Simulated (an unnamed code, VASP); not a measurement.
# One calculation of NaTlTe2, two programs

Contents of INCAR:

```
SYSTEM = NaTlTe2
ALGO = Normal ; EDIFF = 1E-6
ENCUT = 520 ; GGA = PE
ISIF = 2 ; ISMEAR = -1
LASPH = .True. ; LCHARG = .False.
LREAL = .False. ; LWAVE = .False.
NBANDS = 24 ; NELM = 60
PREC = Accurate ; SIGMA = 0.02
```

File KPOINTS:

```
k-points
0
Gamma
  4 4 4
  0 0 0
```

The input POSCAR:

```
NaTlTe2
1.0
    4.7949561627      0.0000000000      0.0000000000
    0.0000000000      4.7949561627      0.0000000000
    0.0000000000      0.0000000000      7.6146407001
Na Te Tl
1 2 1
Direct
    0.0000000000      0.0000000000      0.0000000000
    0.0000000000      0.5000000000      0.2678112329
    0.5000000000      0.0000000000      0.7321887671
    0.5000000000      0.5000000000      0.5000000000
```

Input for the unnamed code:

```yaml
crystal:
  lattice:
    - [4.7949561627, 0.0, 0.0]
    - [0.0, 4.7949561627, 0.0]
    - [0.0, 0.0, 7.6146407001]
  atoms:
    - { symbol: Na, position: [0.0, 0.0, 0.0] }
    - { symbol: Te, position: [0.0, 0.5, 0.2678112329] }
    - { symbol: Tl, position: [0.5, 0.5, 0.5] }
    - { symbol: Te, position: [0.5, 0.0, 0.7321887671] }
kpoints:
  mp_grid: { grid: [4, 4, 4] }
hamiltonian:
  xc: pbe
scf:
  occupations: { method: fermi_dirac, width: 0.02 }
  n_extra_bands: 5
output:
  forces: true
  stress: true
  eigenvalues: true
```

Alike in both runs: task single point; functional PBE; k mesh 4 × 4 × 4; occupations fermi-dirac, width 0.02 eV; no spin polarisation.

|  | VASP | unnamed code |
| --- | --- | --- |
| version | VASP 6.6.1 | unnamed code |
| potentials or method | VASP PAW PBE potentials, release 64 (Na_pv, Te, Tl_d) | plane waves, PAW |
| plane-wave cutoff (eV) | 520 | 420 |
| valence electrons in the cell | 32 | 54 |

```tsv
	VASP	unnamed code	unnamed code less VASP
pressure (GPa)	-1.0	-1.0	+0.01
rms of the force components (eV/Å)	0.057	0.056	-0.0008
```

VASP's potentials hold 32 valence electrons a cell and the unnamed code's 54, so a difference there can come from the potentials and not from the codes.

Spin-orbit coupling is off throughout.

Run times:

- unnamed code: 3 s of wall time on 2 threads of an Arm Neoverse V2, started by `dft run input.yaml --threads 2 --pin off --max-ram 2764MiB --backend cpu --events-out ev --progress --plain --runs-dir out`.

Each run was timed once on a shared host, so it is rough. A run may also have computed things that aren't shown. The unnamed code was a development build. These times show the scale of the cost.
